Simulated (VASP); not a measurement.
# DyMgF (C2/m) in VASP: relaxation of cell and atoms with PBE

Aim: the relaxation of cell and atoms of DyMgF with PBE.

Everything below comes from runs of VASP 6.6.1. Logs are shortened: lines on timing, memory, paths and dates and some standing lists are left out, and cuts for length are marked.

### Step 1. The cell of the first run

It takes space group C2/m (No. 12, monoclinic). The conventional cell has a = 6.094 Å, b = 4.818 Å, c = 4.731 Å, α = 90.00°, β = 122.16°, γ = 90.00°. Within 3.2 Å of Dy (site symmetry 2/m) lie 4 Mg at 2.41 to 3.05 Å and 2 F at 2.68 Å. Mg (site symmetry 2/m) has 2 F at 2.37 Å and 4 Dy at 2.41 to 3.05 Å within 3.1 Å. F (site symmetry 2/m) has 2 Mg at 2.37 Å and 2 Dy at 2.68 Å within 3.1 Å.

The cell was generated, and may not be a known phase.

### Step 2. Relaxation of cell and atoms, PBE

INCAR reads:

```
SYSTEM = DyMgF
PREC = Accurate ; ENCUT = 600
EDIFF = 1E-7 ; ISMEAR = 0
SIGMA = 0.2 ; LREAL = .False.
LASPH = .True. ; NELM = 200
ALGO = Normal ; ISIF = 3
LWAVE = .False. ; LCHARG = .False.
GGA = PE ; IBRION = 2
NSW = 36 ; EDIFFG = -0.08
GGA_COMPAT = .False. ; NELMIN = 4
LMAXMIX = 6
```

KPOINTS reads:

```
regular mesh
0
Gamma
  6 6 5
  0 0 0
```

POSCAR reads:

```
DyMgF
1.0
    3.0469177500     -2.4089046900      0.0000000000
    3.0469177500      2.4089046900      0.0000000000
   -2.5184078600      0.0000000000      4.0054830200
Dy Mg F
1 1 1
Direct
    0.0000000000      0.0000000000      0.0000000000
    0.5000000000      0.5000000000      0.0000000000
    0.5000000000      0.5000000000      0.5000000000
```

Potentials or basis: VASP PAW PBE potentials, release 64 (Dy_3, Mg, F), 4f in core.

The run is started by

```console
$ cat potpaw_PBE.64/Dy_3/POTCAR potpaw_PBE.64/Mg/POTCAR potpaw_PBE.64/F/POTCAR > POTCAR
$ mpirun -np 1 vasp_std > vasp.out
```

OUTCAR:

```text
SYSTEM = DyMgF
   PREC = Accurate
   ENCUT = 600
   EDIFF = 1E-7
   ISMEAR = 0
   LREAL = .False.
   LASPH = .True.
   NELM = 200
   ISIF = 3
   GGA = PE
   IBRION = 2
   NSW = 36
   EDIFFG = -0.08
   NELMIN = 4

 ion  position               nearest neighbor table
   1  0.000  0.000  0.000-   2 2.41   2 2.41   3 2.68   3 2.68   2 3.05   2 3.05
   2  0.500  0.500  0.000-   3 2.37   3 2.37   1 2.41   1 2.41   1 3.05   1 3.05
   3  0.500  0.500  0.500-   2 2.37   2 2.37   1 2.68   1 2.68

  LATTYP: Found a base centered monoclinic cell.
 ALAT       =     6.0938355000
 B/A-ratio  =     0.7906037798
 C/A-ratio  =     0.7764261702
 COS(beta)  =    -0.5322739040

  Lattice vectors:

 A1 = (   3.0469177500,  -2.4089046900,   0.0000000000)
 A2 = (   3.0469177500,   2.4089046900,   0.0000000000)
 A3 = (  -2.5184078600,   0.0000000000,   4.0054830200)

Analysis of symmetry for initial positions (statically):
=====================================================================
 Subroutine PRICEL returns:
 Original cell was already a primitive cell.

 Routine SETGRP: Setting up the symmetry group for a
 base centered monoclinic supercell.

 Subroutine GETGRP returns: Found  4 space group operations
 (whereof  4 operations were pure point group operations)
 out of a pool of  4 trial point group operations.

The static configuration has the point symmetry C_2h.

Analysis of symmetry for dynamics (positions and initial velocities):
=====================================================================
 Subroutine PRICEL returns:
 Original cell was already a primitive cell.

 Routine SETGRP: Setting up the symmetry group for a
 base centered monoclinic supercell.

 Subroutine GETGRP returns: Found  4 space group operations
 (whereof  4 operations were pure point group operations)
 out of a pool of  4 trial point group operations.

The dynamic configuration has the point symmetry C_2h.

 Subroutine INISYM returns: Found  4 space group operations
 (whereof  4 operations are pure point group operations),
 and found     1 'primitive' translations

----------------------------------------------------------------------------------------

                                     Primitive cell

  volume of cell :      58.7984

  direct lattice vectors                    reciprocal lattice vectors
     3.046917750 -2.408904690  0.000000000     0.164100262 -0.207563214  0.103176418
     3.046917750  2.408904690  0.000000000     0.164100262  0.207563214  0.103176418
    -2.518407860  0.000000000  4.005483020     0.000000000  0.000000000  0.249657780

  length of vectors
     3.884138203  3.884138203  4.731413359     0.284001333  0.284001333  0.249657780

  position of ions in fractional coordinates (direct lattice)
     0.000000000  0.000000000  0.000000000
     0.500000000  0.500000000  0.000000000
     0.500000000  0.500000000  0.500000000

  ion indices of the primitive-cell ions
   primitive index   ion index
                 1           1
                 2           2
                 3           3

----------------------------------------------------------------------------------------

 KPOINTS: regular mesh

Automatic generation of k-mesh.
 Grid dimensions read from file:
 generate k-points for:    6    6    5

 Generating k-lattice:

  Cartesian coordinates                     Fractional coordinates (reciprocal lattice)
     0.027350044 -0.034593869  0.017196070     0.166666667  0.000000000 -0.000000000
     0.027350044  0.034593869  0.017196070     0.000000000  0.166666667 -0.000000000
     0.000000000  0.000000000  0.049931556     0.000000000  0.000000000  0.200000000

  Length of vectors
     0.047333555  0.047333555  0.049931556

  Shift w.r.t. Gamma in fractional coordinates (k-lattice)
     0.000000000  0.000000000  0.000000000

 Subroutine IBZKPT returns following result:
 ===========================================

 Found     55 irreducible k-points:

 Following reciprocal coordinates:
            Coordinates               Weight
  0.000000  0.000000  0.000000      1.000000
  0.166667  0.000000  0.000000      4.000000
  0.333333  0.000000  0.000000      4.000000
  0.500000  0.000000  0.000000      2.000000
  0.166667  0.166667  0.000000      2.000000
  0.333333  0.166667  0.000000      4.000000
[... 16 lines left out ...]
 -0.333333  0.166667  0.200000      4.000000
 -0.166667  0.166667  0.200000      4.000000
 [... further k-points ...]
   k-points           NKPTS =     55   k-points in BZ     NKDIM =     55   number of bands    NBANDS=     13
   number of dos      NEDOS =    301   number of ions     NIONS =      3
   total plane-waves  NPLWV =  40960
   dimension x,y,z NGX =    32 NGY =   32 NGZ =   40
   dimension x,y,z NGXF=    64 NGYF=   64 NGZF=   80
   ions per type =               1   1   1
   NGX,Y,Z   is equivalent  to a cutoff of  13.70, 13.70, 14.05 a.u.
   NGXF,Y,Z  is equivalent  to a cutoff of  27.39, 27.39, 28.11 a.u.
 SYSTEM =  DyMgF
   PREC   = accura    normal or accurate (medium, high low for compatibility)
   ISTART =      0    job   : 0-new  1-cont  2-samecut
   ICHARG =      2    charge: 1-file 2-atom 10-const
   ISPIN  =      1    spin polarized calculation?
   LNONCOLLINEAR =      F non collinear calculations
   LSORBIT =      F    spin-orbit coupling
   LASPH  =      T    aspherical Exc in radial PAW
   ENCUT  =  600.0 eV  44.10 Ry    6.64 a.u.   7.76  7.76  9.45*2*pi/ulx,y,z
   NELM   =    200;   NELMIN=  4; NELMDL= -5     # of ELM steps
   EDIFF  = 0.1E-06   stopping-criterion for ELM
   LREAL  =      F    real-space projection
   EDIFFG = -.8E-01   stopping-criterion for IOM
   NSW    =     36    number of steps for IOM
   IBRION =      2    ionic relax: 0-MD 1-quasi-New 2-CG
   NFREE  =      1    steps in history (QN), initial steepest desc. (CG)
   ISIF   =      3    stress and relaxation
   ISYM   =      2    0-nonsym 1-usesym 2-fastsym
   POTIM  = 0.5000    time-step for ionic-motion
   TEBEG  =    0.0;   TEEND  =   0.0 temperature during run
   PSTRESS=    0.0 pullay stress
   NELECT =      18.0000    total number of electrons
   NUPDOWN=      -1.0000    fix difference up-down
   EMIN   =  10.00;   EMAX   =-10.00  energy-range for DOS
   EFERMI =   0.00;   METHOD = LEGACY
   ISMEAR =     0;   SIGMA  =   0.20  broadening in eV -4-tet -1-fermi 0-gaus
   EFERMI_NEDOS =   21; number of points for ismear=-14 and -15
   IALGO  =     38    algorithm
   IMIX   =      4    mixing-type and parameters
     AMIX     =   0.40;   BMIX     =  1.00
     AMIX_MAG =   1.60;   BMIX_MAG =  1.00
  volume/ion in A,a.u.               =      19.60       132.26
  Fermi-wavevector in a.u.,A,eV,Ry     =   1.103343  2.085016 16.563270  1.217366
  Thomas-Fermi vector in A             =   2.239800
   LORBIT       =      0    0 simple, 1 ext, 2 COOP (PROOUT), +10 PAW based schemes
   GGA     = PE    functional components
   LHFCALC =     F    Hartree Fock is set to
   AEXX    =    0.0000 exact exchange contribution
   IVDW    =     0    specifies the selected vdW correction
   LEPSILON=     F    determine dielectric tensor
   LRPA    =     F    only Hartree local field effects (RPA)
 conjugate gradient relaxation of ions
 non-spin polarized calculation
 Gauss-broadening in eV      SIGMA  =   0.20
  energy-cutoff  :      600.00
  volume of cell :       58.80
 maximum number of plane-waves:      1981
   NGX = 15   NGY = 15   NGZ = 19

--------------------------------------- Ionic step        1  -------------------------------------------

 number of electron      18.0000001 magnetization

 Free energy of the ion-electron system (eV)
  ---------------------------------------------------
  ext. energy  EPLUGINS =         0.00000000
  ---------------------------------------------------
  free energy    TOTEN  =        -7.98317907 eV

  energy without entropy =       -7.93826984  energy(sigma->0) =       -7.96072446

------------------------ aborting loop because EDIFF is reached ----------------------------------------

  FORCE on cell =-STRESS in cart. coord.  units (eV):
  Direction    XX          YY          ZZ          XY          YZ          ZX
  --------------------------------------------------------------------------------------
  -------------------------------------------------------------------------------------
  Total       -0.3525734     19.8511981     -3.1515201      0.0000000      0.0000000     -0.5466982
  in kB       -9.6071579    540.9187892    -85.8747382      0.0000000      0.0000000    -14.8968005
  external PRESSURE =     148.4789644 kB  Pullay stress =       0.0000000 kB
[... 92 lines left out ...]
  FREE ENERGIE OF THE ION-ELECTRON SYSTEM (eV)
  ---------------------------------------------------
  free  energy   TOTEN  =       -10.7560241612 eV

  energy  without entropy=      -10.6752066172  energy(sigma->0) =      -10.71561539

[... ionic steps 4 to 25 ...]

--------------------------------------- Ionic step       26  -------------------------------------------

 number of electron      18.0000001 magnetization

------------------------ aborting loop because EDIFF is reached ----------------------------------------
[... 69 lines left out ...]
--------------------------------------- Ionic step       28  -------------------------------------------

 number of electron      17.9999999 magnetization

 Free energy of the ion-electron system (eV)
  ---------------------------------------------------
  ext. energy  EPLUGINS =         0.00000000
  ---------------------------------------------------
  free energy    TOTEN  =       -11.36036573 eV

  energy without entropy =      -11.30912903  energy(sigma->0) =      -11.33474738

 E-fermi :   2.5716     XC(G=0):  -8.6988

 val. band max:        2.5712190924   @ k =   0.1667   0.0000   0.2000
 cond. band min:       2.5737181906   @ k =   0.5000   0.0000   0.2000
 fundamental gap:      0.0024990982
 Fermi energy:         2.5715550070

 k-point     1 :       0.0000    0.0000    0.0000
  band No.  band energies     occupation
      1     -23.4123      2.00000
      2     -22.2737      2.00000
      3     -22.0305      2.00000
      4     -21.9229      2.00000
      5      -4.8830      2.00000
      6      -4.4140      2.00000
      7      -4.3350      2.00000
      8      -2.1522      2.00000
      9       2.5867      0.91492
     10       3.5736      0.00000
     11       3.6051      0.00000
     12       3.8955      0.00000
     13       6.2717      0.00000
[... 354 lines left out ...]
  band No.  band energies     occupation
      1     -24.0343      2.00000
      2     -22.0355      2.00000
      3     -21.9294      2.00000
      4     -21.4552      2.00000
      5      -5.1616      2.00000
      6      -5.0575      2.00000
      7      -4.5010      2.00000
      8      -1.0062      2.00000
      9       2.4598      1.57075
     10       3.1470      0.00005
     11       3.3424      0.00000
     12       4.4833      0.00000
     13       5.4135      0.00000

 [... further k-points ...]

------------------------ aborting loop because EDIFF is reached ----------------------------------------

  FORCE on cell =-STRESS in cart. coord.  units (eV):
  Direction    XX          YY          ZZ          XY          YZ          ZX
  --------------------------------------------------------------------------------------
  -------------------------------------------------------------------------------------
  Total        0.0932650      0.0366770      0.2345343      0.0000000      0.0000000     -0.2150878
  in kB        2.0151350      0.7924643      5.0674757      0.0000000      0.0000000     -4.6473031
  external PRESSURE =       2.6250250 kB  Pullay stress =       0.0000000 kB
[... 18 lines left out ...]
  FREE ENERGIE OF THE ION-ELECTRON SYSTEM (eV)
  ---------------------------------------------------
  free  energy   TOTEN  =       -11.3603657327 eV

  energy  without entropy=      -11.3091290272  energy(sigma->0) =      -11.33474738

 reached required accuracy - stopping structural energy minimisation
```

It took 7.5 min on 1 thread of Intel Xeon 6975P-C (Granite Rapids), shared host; peak memory 0.26 GiB.

What came out:

```
Free energy                           : -11.3604 eV
Relaxed volume                        : 24.72 Å³/atom
Relaxed cell                          : a = 4.624 Å, b = 4.624 Å, c = 5.260 Å, α = 122.48°, β = 122.48°, γ = 88.84°
Space group after relaxing (to 0.1 Å) : C2/m (No. 12)
Energy gained by relaxing             : 1125.7 meV/atom
Ionic steps                           : 28
Pressure after relaxing               : 0.3 GPa
Band gap on the k mesh                : zero (bands 9 and 10 overlap by 0.43 eV)
```

Step by step:
| step | energy change (eV) | largest force (eV/Å) | pressure (GPa) | volume (Å³) |
| --- | --- | --- | --- | --- |
| 1 | 0.0000 | 0.0000 | 14.85 | 58.80 |
| 2 | -2.7587 | 0.0000 | -1.91 | 73.21 |
| 3 | -2.7728 | 0.0000 | -2.48 | 73.98 |
| 4 | -2.7758 | 0.0000 | -2.72 | 74.32 |
| 5 | -3.1101 | 0.0000 | -1.42 | 70.72 |
| 6 | -3.2258 | 0.0000 | 0.63 | 68.05 |
| 7 | -3.2304 | 0.0000 | 1.70 | 67.06 |
| 8 | -3.2313 | 0.0000 | 1.46 | 67.28 |
| 9 | -3.2730 | 0.0000 | -0.09 | 69.15 |
| 10 | -3.2747 | 0.0000 | -0.49 | 69.72 |
| 11 | -3.2913 | 0.0000 | 0.25 | 69.50 |
| 12 | -3.3077 | 0.0000 | 2.70 | 68.78 |
| 13 | -3.3115 | 0.0000 | 2.74 | 68.98 |
| 14 | -3.3202 | 0.0000 | 2.86 | 69.58 |
| 15 | -3.3220 | 0.0000 | 3.29 | 70.70 |
| 16 | -3.3394 | 0.0000 | 2.34 | 72.00 |
| 17 | -3.3537 | 0.0000 | 0.03 | 75.53 |
| 18 | -3.3546 | 0.0000 | 0.48 | 74.81 |
| 19 | -3.3571 | 0.0000 | 0.37 | 74.74 |
| 20 | -3.3611 | 0.0000 | 0.10 | 74.53 |
| 21 | -3.3615 | 0.0000 | 0.02 | 74.45 |
| 22 | -3.3634 | 0.0000 | 0.02 | 74.42 |
| 23 | -3.3673 | 0.0000 | 0.01 | 74.30 |
| 24 | -3.3649 | 0.0000 | 0.01 | 74.01 |
| 25 | -3.3681 | 0.0000 | -0.01 | 74.21 |
| 26 | -3.3705 | 0.0000 | 0.02 | 74.14 |
| 27 | -3.3736 | 0.0000 | 0.15 | 73.91 |
| 28 | -3.3772 | 0.0000 | 0.26 | 74.15 |

Final structure:
```
Dy Mg F
1.0
     3.25105   -3.23654   -0.58329
     3.25105    3.23654   -0.58329
    -3.28010    0.00000    4.11213
Dy Mg F
1 1 1
Direct
  0.00000 0.00000 0.00000
  0.50000 0.50000 0.00000
  0.50000 0.50000 0.50000
```

Caveat: the volume moved by over 15 % at a fixed basis, so the end points are rough; spin-orbit coupling is left out, which moves the levels of the heavy elements; the 4f electrons are frozen in the core, so they carry no moment and show no levels; the run has no spin polarisation.
